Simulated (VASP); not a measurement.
Input of a VASP 6.6.1 run:

Contents of INCAR:

```
  PREC = Accurate
  ENCUT = 600
  EDIFF = 1E-7
  ISMEAR = 0
  SIGMA = 0.02
  LREAL = F
  LASPH = T
  NELM = 120
  ALGO = Normal
  ISIF = 3
  LWAVE = F
  LCHARG = F
  GGA = PE
  IBRION = 2
  NSW = 50
  EDIFFG = -0.003
  GGA_COMPAT = F
  NELMIN = 4
```

Contents of KPOINTS:

```
regular mesh
0
Gamma
  8 8 8
```

File POSCAR:

```
HfO2
1.0
    0.0000000000      2.5590010943      2.5590010943
    2.5590010943      0.0000000000      2.5590010943
    2.5590010943      2.5590010943      0.0000000000
Hf O
1 2
Direct
    0.0000000000      0.0000000000      0.0000000000
    0.2500000000      0.2500000000      0.2500000000
    0.7500000000      0.7500000000      0.7500000000
```

Potentials or basis: VASP PAW PBE potentials, release 64 (Hf_pv, O).

Run with:

```sh
$ cat potpaw_PBE.64/Hf_pv/POTCAR potpaw_PBE.64/O/POTCAR > POTCAR
$ mpirun -np 1 vasp_std > vasp.out
```

(1) What does it give for the relaxed volume?

(2) Predict the space group after relaxing (to 0.1 Å).

Results:

(1) 10.86 Å³/atom.

(2) Fm-3m (No. 225).

Cost: the PBE cell relaxation behind this (3 atoms in its input) took 54 s of wall time on one MPI rank of Intel Xeon 8481C. The host was shared with other jobs.
